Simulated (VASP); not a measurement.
The system is GaAs.

```
CELL_PARAMETERS angstrom
0.00000 2.83309 2.83309
2.83309 0.00000 2.83309
2.83309 2.83309 0.00000
ATOMIC_POSITIONS crystal
Ga 0.00000 0.00000 0.00000
As 0.25000 0.25000 0.25000
```

Program: VASP 6.6.1. Alike in all runs: task single point; no spin polarisation; cell as given; smearing gaussian 0.01 eV.

Order these runs on this cell by their pressure, lowest first.
A. level r2SCAN; potentials or basis VASP PAW PBE potentials, release 64 (Ga_d, As); k mesh 4 × 4 × 4; cutoff (eV) 550
B. level r2SCAN; potentials or basis VASP PAW PBE potentials, release 64 (Ga_d, As); k mesh 2 × 2 × 2; cutoff (eV) 550
C. level PBE; potentials or basis VASP PAW PBE potentials, release 64 (Ga_d, As); k mesh 8 × 8 × 8; cutoff (eV) 500
D. level LDA; potentials or basis VASP PAW LDA potentials, release 64 (Ga_d, As); k mesh 4 × 4 × 4; cutoff (eV) 500

D (-1.8 GPa), A (0.4 GPa), C (2.9 GPa), B (6.0 GPa).

Caveats: some runs use coarse meshes; the PAW data sets were made with another functional, which shifts forces and pressure a little (some runs).

Wall times with 2 atoms in the input: LDA single point, 11 s; PBE single point, 20 s; r2SCAN single point (2 runs), 32 to 39 s each. They ran on one MPI rank of Intel Xeon 6975P-C. The times give a sense of scale, and aren't a controlled comparison. The hosts were shared with other jobs, which can slow a run.
